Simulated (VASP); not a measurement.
## CoO: single point with PBE+U

Crystal: CoO.

```
Co O
1.0
     1.50547    0.86918    2.43993
    -1.50547    0.86918    2.43993
     0.00000   -1.73837    2.43993
Co O
1 1
Direct
  0.00000 0.00000 0.00000
  0.50000 0.50000 0.50000
```

```
Program                : VASP 6.6.1
Task                   : single point
Functional             : PBE
Potentials or basis    : VASP PAW PBE potentials, release 64 (Co, O)
Cutoff                 : 600 eV
k mesh                 : 18 × 18 × 18
Occupations            : gaussian, width 0.05 eV
Spin                   : collinear spin, ferromagnetic start
Starting moments       : [3.0, 1.0] μB
Hubbard terms          : Co d U = 3.0 eV
Dipole correction      : no
Further INCAR settings : ALGO = Normal; EDIFF = 1e-06; NBANDS = 18
```

The pressure is 1.6 GPa, the band gap on the k mesh is zero (filled and empty bands overlap) and the net moment is 3.00 μB per cell. The site moments are Co +2.72; O +0.26 μB. The valence electrons inside the program's atomic spheres are Co 7.81; O 5.00.

Stress tensor (GPa, compression positive):
```
2.03 0.00 0.00
0.00 2.03 0.00
0.00 0.00 0.62
```

Levels at points of the mesh, in eV from the Fermi level:
Spin up:
```csv
k point,band 6,band 7,band 8,band 9,band 10,band 11,band 12,band 13
"(0.00, 0.00, 0.00)",-3.87,-2.79,-2.79,-2.72,1.29,17.11,17.42,17.42
"(0.50, 0.00, 0.00)",-3.40,-2.88,-0.40,-0.35,5.32,9.63,13.63,13.82
"(0.50, 0.50, 0.00)",-3.98,-3.81,-3.66,-3.10,6.08,10.19,11.19,15.99
"(0.50, 0.50, 0.50)",-3.93,-2.39,-0.38,-0.38,5.31,9.74,13.53,13.53
```
Spin down:
| k point | band 4 | band 5 | band 6 | band 7 | band 8 | band 9 |
| --- | --- | --- | --- | --- | --- | --- |
| (0.00, 0.00, 0.00) | -2.29 | -2.24 | -0.91 | -0.91 | 1.36 | 1.36 |
| (0.50, 0.00, 0.00) | -4.02 | -1.30 | 0.00 | 0.50 | 3.73 | 3.83 |
| (0.50, 0.50, 0.00) | -3.52 | -2.73 | -0.49 | 0.27 | 1.93 | 2.24 |
| (0.50, 0.50, 0.50) | -4.26 | -0.95 | 0.38 | 0.38 | 3.72 | 3.72 |

Eigenvalues of the final occupation matrices:
```csv
site,spin,trace,eigenvalues
site 1 d,1,4.92,0.97 0.97 0.97 1.01 1.01
site 1 d,2,2.24,0.13 0.13 0.51 0.51 0.96
```

It took 10 min on 1 thread of Oxide Virtual Turin-like Processor (shared host), peak memory 0.42 GiB.

Caveat: a cell with one magnetic atom can't hold antiferromagnetic order, which such compounds often take. The state reached can hang on the start; a lower one may exist.
